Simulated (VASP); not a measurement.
# N2 in VASP: single point with PBEsol

Aim: the single point of N2 with PBEsol.

Program: VASP 6.6.1. These are calculated values, not measurements. Logs are shortened: lines on timing, memory, paths and dates and some standing lists are left out, and cuts for length are marked.

### Step 1. The cell of the first run

The cell holds a cluster in a box, 2 atoms: a = 9.000 Å, b = 9.200 Å, c = 10.100 Å, α = 90.00°, β = 90.00°, γ = 90.00°.

### Step 2. Single point, PBEsol

INCAR

```
ALGO = Normal
EDIFF = 1E-6
ENCUT = 1330
GGA = PS
GGA_COMPAT = False
ISIF = 2
ISMEAR = -1
LASPH = True
LCHARG = False
LREAL = False
LWAVE = False
NBANDS = 12
NELM = 120
PREC = Accurate
SIGMA = 0.01
```

KPOINTS

```
k-points
0
Gamma
  1 1 1
```

POSCAR

```
N
1.0
    9.0000000000      0.0000000000      0.0000000000
    0.0000000000      9.2000000000      0.0000000000
    0.0000000000      0.0000000000     10.1000000000
N
2
Direct
    0.5000000000      0.5000000000      0.4455471194
    0.5000000000      0.5000000000      0.5544528806
```

Potentials or basis: VASP PAW PBE potentials, release 64 (N_h).

Started as:

```sh
$ cat potpaw_PBE.64/N_h/POTCAR > POTCAR
$ mpirun -np 1 vasp_gam > vasp.out
```

OUTCAR:

```text
EDIFF = 1E-6
   ENCUT = 1330
   GGA = PS
   ISIF = 2
   ISMEAR = -1
   LASPH = True
   LREAL = False
   NELM = 120
   PREC = Accurate

 ion  position               nearest neighbor table
   1  0.500  0.500  0.446-   2 1.10
   2  0.500  0.500  0.554-   1 1.10

  LATTYP: Found a simple orthorhombic cell.
 ALAT       =     9.0000000000
 B/A-ratio  =     1.0222222222
 C/A-ratio  =     1.1222222222

  Lattice vectors:

 A1 = (   9.0000000000,   0.0000000000,   0.0000000000)
 A2 = (   0.0000000000,   9.2000000000,   0.0000000000)
 A3 = (   0.0000000000,   0.0000000000,  10.1000000000)

Analysis of symmetry for initial positions (statically):
=====================================================================
 Subroutine PRICEL returns:
 Original cell was already a primitive cell.

 Routine SETGRP: Setting up the symmetry group for a
 simple orthorhombic supercell.

 Subroutine GETGRP returns: Found  8 space group operations
 (whereof  8 operations were pure point group operations)
 out of a pool of  8 trial point group operations.

The static configuration has the point symmetry D_2h.

Analysis of symmetry for dynamics (positions and initial velocities):
=====================================================================
 Subroutine PRICEL returns:
 Original cell was already a primitive cell.

 Routine SETGRP: Setting up the symmetry group for a
 simple orthorhombic supercell.

 Subroutine GETGRP returns: Found  8 space group operations
 (whereof  8 operations were pure point group operations)
 out of a pool of  8 trial point group operations.

The dynamic configuration has the point symmetry D_2h.

 Subroutine INISYM returns: Found  8 space group operations
 (whereof  8 operations are pure point group operations),
 and found     1 'primitive' translations

----------------------------------------------------------------------------------------

                                     Primitive cell

  volume of cell :     836.2800

  direct lattice vectors                    reciprocal lattice vectors
     9.000000000  0.000000000  0.000000000     0.111111111  0.000000000  0.000000000
     0.000000000  9.200000000  0.000000000     0.000000000  0.108695652  0.000000000
     0.000000000  0.000000000 10.100000000     0.000000000  0.000000000  0.099009901

[... 55 lines left out ...]
   LSORBIT =      F    spin-orbit coupling
   LASPH  =      T    aspherical Exc in radial PAW
   ENCUT  = 1330.0 eV  97.75 Ry    9.89 a.u.  26.76 27.36 30.03*2*pi/ulx,y,z
   NELM   =    120;   NELMIN=  2; NELMDL= -5     # of ELM steps
   EDIFF  = 0.1E-05   stopping-criterion for ELM
   LREAL  =      F    real-space projection
   EDIFFG = 0.1E-04   stopping-criterion for IOM
   NSW    =      0    number of steps for IOM
   IBRION =     -1    ionic relax: 0-MD 1-quasi-New 2-CG
   NFREE  =      0    steps in history (QN), initial steepest desc. (CG)
   ISIF   =      2    stress and relaxation
   ISYM   =      2    0-nonsym 1-usesym 2-fastsym
   POTIM  = 0.5000    time-step for ionic-motion
   TEBEG  =    0.0;   TEEND  =   0.0 temperature during run
   PSTRESS=    0.0 pullay stress
   NELECT =      10.0000    total number of electrons
   NUPDOWN=      -1.0000    fix difference up-down
   EMIN   =  10.00;   EMAX   =-10.00  energy-range for DOS
   EFERMI =   0.00;   METHOD = LEGACY
   ISMEAR =    -1;   SIGMA  =   0.01  broadening in eV -4-tet -1-fermi 0-gaus
   EFERMI_NEDOS =   21; number of points for ismear=-14 and -15
   IALGO  =     38    algorithm
   IMIX   =      4    mixing-type and parameters
     AMIX     =   0.40;   BMIX     =  1.00
     AMIX_MAG =   1.60;   BMIX_MAG =  1.00
  volume/ion in A,a.u.               =     418.14      2821.75
  Fermi-wavevector in a.u.,A,eV,Ry     =   0.374361  0.707440  1.906807  0.140146
  Thomas-Fermi vector in A             =   1.304666
   LORBIT       =      0    0 simple, 1 ext, 2 COOP (PROOUT), +10 PAW based schemes
   GGA     = PS    functional components
   LHFCALC =     F    Hartree Fock is set to
   AEXX    =    0.0000 exact exchange contribution
   IVDW    =     0    specifies the selected vdW correction
   LEPSILON=     F    determine dielectric tensor
   LRPA    =     F    only Hartree local field effects (RPA)
 non-spin polarized calculation
  energy-cutoff  :     1330.00
  volume of cell :      836.28
 maximum number of plane-waves:     46052
 NGX is ok and might be reduce to   108

 number of electron      10.0000000 magnetization

 Free energy of the ion-electron system (eV)
  ---------------------------------------------------
  ext. energy  EPLUGINS =         0.00000000
  ---------------------------------------------------
  free energy    TOTEN  =       -17.23447945 eV

  energy without entropy =      -17.23447945  energy(sigma->0) =      -17.23447945

 E-fermi :  -9.6677     XC(G=0):  -0.6812

 val. band max:       -9.9975292175   @ k =   0.0000   0.0000   0.0000
 cond. band min:      -1.7561040555   @ k =   0.0000   0.0000   0.0000
 fundamental gap:      8.2414251620
 Fermi energy:        -9.6677388736

 k-point     1 :       0.0000    0.0000    0.0000
  band No.  band energies     occupation
      1     -27.9720      2.00000
      2     -13.2205      2.00000
      3     -11.4287      2.00000
      4     -11.4287      2.00000
      5      -9.9975      2.00000
      6      -1.7561      0.00000
      7      -1.7559      0.00000
      8      -0.1445      0.00000
      9       1.2221      0.00000
     10       1.3116      0.00000
     11       1.4218      0.00000
     12       1.4926      0.00000

------------------------ aborting loop because EDIFF is reached ----------------------------------------

  FORCE on cell =-STRESS in cart. coord.  units (eV):
  Direction    XX          YY          ZZ          XY          YZ          ZX
  --------------------------------------------------------------------------------------
  -------------------------------------------------------------------------------------
  Total       -0.0339112     -0.0337813      0.1700005      0.0000000      0.0000000      0.0000000
  in kB       -0.0649684     -0.0647195      0.3256936      0.0000000      0.0000000      0.0000000
  external PRESSURE =       0.0653352 kB  Pullay stress =       0.0000000 kB

 VOLUME and BASIS-vectors are now :
 -----------------------------------------------------------------------------
  energy-cutoff  :     1330.00
  volume of cell :      836.28
      direct lattice vectors                 reciprocal lattice vectors
     9.000000000  0.000000000  0.000000000     0.111111111  0.000000000  0.000000000
     0.000000000  9.200000000  0.000000000     0.000000000  0.108695652  0.000000000
     0.000000000  0.000000000 10.100000000     0.000000000  0.000000000  0.099009901

 POSITION                                       TOTAL-FORCE (eV/Angst)
 -----------------------------------------------------------------------------------
      4.50000      4.60000      4.50003         0.000000      0.000000     -0.186386
      4.50000      4.60000      5.59997         0.000000      0.000000      0.186386
 -----------------------------------------------------------------------------------
    total drift:                                0.000000      0.000000      0.000000

  FREE ENERGIE OF THE ION-ELECTRON SYSTEM (eV)
  ---------------------------------------------------
  free  energy   TOTEN  =       -17.2344794549 eV

  energy  without entropy=      -17.2344794549  energy(sigma->0) =      -17.23447945
```

OSZICAR:

```text
N       E                     dE             d eps       ncg     rms          rms(c)
DAV:   1     0.114133714253E+03    0.11413E+03   -0.34737E+03    24   0.975E+02
DAV:   2     0.305589150374E+02   -0.83575E+02   -0.82911E+02    44   0.696E+01
DAV:   3    -0.141997434405E+02   -0.44759E+02   -0.44577E+02    40   0.868E+01
DAV:   4    -0.181314712151E+02   -0.39317E+01   -0.39308E+01    48   0.301E+01
DAV:   5    -0.181415042271E+02   -0.10033E-01   -0.10031E-01    32   0.168E+00    0.648E+00
DAV:   6    -0.174234290105E+02    0.71808E+00   -0.98540E-01    32   0.642E+00    0.334E+00
DAV:   7    -0.172380561032E+02    0.18537E+00   -0.60642E-01    32   0.503E+00    0.793E-01
DAV:   8    -0.172306828561E+02    0.73732E-02   -0.28327E-02    24   0.127E+00    0.942E-02
DAV:   9    -0.172308551605E+02   -0.17230E-03   -0.19184E-03    24   0.315E-01    0.471E-02
DAV:  10    -0.172321753618E+02   -0.13202E-02   -0.27593E-04    24   0.118E-01    0.141E-02
DAV:  11    -0.172331171638E+02   -0.94180E-03   -0.12082E-04    24   0.526E-02    0.117E-02
DAV:  12    -0.172340890894E+02   -0.97193E-03   -0.98020E-05    24   0.443E-02    0.583E-03
DAV:  13    -0.172343322109E+02   -0.24312E-03   -0.12088E-05    24   0.167E-02    0.291E-03
DAV:  14    -0.172344385391E+02   -0.10633E-03   -0.53206E-06    24   0.984E-03    0.151E-03
DAV:  15    -0.172344702397E+02   -0.31701E-04   -0.10780E-06    28   0.457E-03    0.424E-04
DAV:  16    -0.172344791055E+02   -0.88658E-05   -0.47386E-07    28   0.268E-03    0.276E-04
DAV:  17    -0.172344794549E+02   -0.34935E-06   -0.38647E-08    28   0.955E-04
   1 F= -.17234479E+02 E0= -.17234479E+02  d E =-.317072E-14
```

Wall time 1.7 min (1 thread of Intel Xeon 6975P-C (Granite Rapids), shared host); peak memory 1.8 GiB.

Results:

| Item | Value |
| --- | --- |
| Free energy | -17.2345 eV |
| Largest force | 0.186 eV/Å |

Forces in eV/Å, atoms in the order of the input:
```
N    0.000  0.000 -0.186
N    0.000  0.000  0.186
```

Caveat: the PAW data sets were made with another functional, which shifts forces and pressure a little.
